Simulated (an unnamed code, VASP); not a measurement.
## Hf3S5: VASP beside the unnamed code

```xyz
8
Lattice="4.3602 0.0000 0.0000 0.0000 3.3317 0.0000 0.0000 0.0000 9.2939" Properties=species:S:1:pos:R:3 pbc="T T T"
Hf    0.0000    1.6658    7.3105
Hf    0.0000    1.6658    1.9834
Hf    2.1801    1.6658    4.6470
S     0.0000    0.0000    4.6470
S     0.0000    0.0000    0.0000
S     2.1801    1.6658    0.0000
S     2.1801    0.0000    6.6750
S     2.1801    0.0000    2.6189
```

Change from the starting cell: species swapped into the Ti3Al5 type (Pmmm, No. 47).

Alike in both runs: functional PBE; k mesh 4 × 4 × 2; occupations gaussian, width 0.2 eV; no spin polarisation.

The unnamed code relaxed the structure, and its values are those at the end. VASP's run is a single point on that final structure, the one shown.

|  | VASP | unnamed code |
| --- | --- | --- |
| version | VASP 6.6.1 | unnamed code |
| potentials or method | VASP PAW PBE potentials, release 64 (Hf_pv, S) | scalar-relativistic, plane waves, PAW |
| plane-wave cutoff (eV) | 520 | 420 |
| valence electrons in the cell | 60 | 108 |

The unnamed code gave:

```
gap on the k mesh at the Fermi level (eV) : none
pressure (GPa)                            : -0.3
rms of the force components (eV/Å)        : 0.008
```

Task: What did VASP give for the same quantities?

Result: gap on the k mesh at the Fermi level (eV): none; pressure (GPa): -1.2; rms of the force components (eV/Å): 0.006.

A gap of «none» marks a metal or a gap that the smearing closes. The functional is the same, so the differences come from potentials, cutoffs and numerics. VASP's potentials hold 60 valence electrons a cell and the unnamed code's 108, so a difference there can come from the potentials and not from the codes.

The k mesh is coarse, so the values compare programs but aren't converged. Neither program's run includes spin-orbit coupling.

Cost of the runs:

|  | VASP | unnamed code |
| --- | --- | --- |
| wall time | not given | 216 s |
| run on | 1 core | 1 thread |
| processor | Intel Xeon 6975P-C (Granite Rapids) | Arm Neoverse V2 |
| launch command | `mpirun -np 1 vasp_std > vasp.out` | `dft run input.yaml --threads 1 --pin off --max-ram 2560MiB --backend cpu --events-out ev --progress --plain --runs-dir out` |

Each run was timed once on a host shared with other jobs, which can slow it. The unnamed code's time covers its whole relaxation, of 10 steps. The unnamed code was a development build.
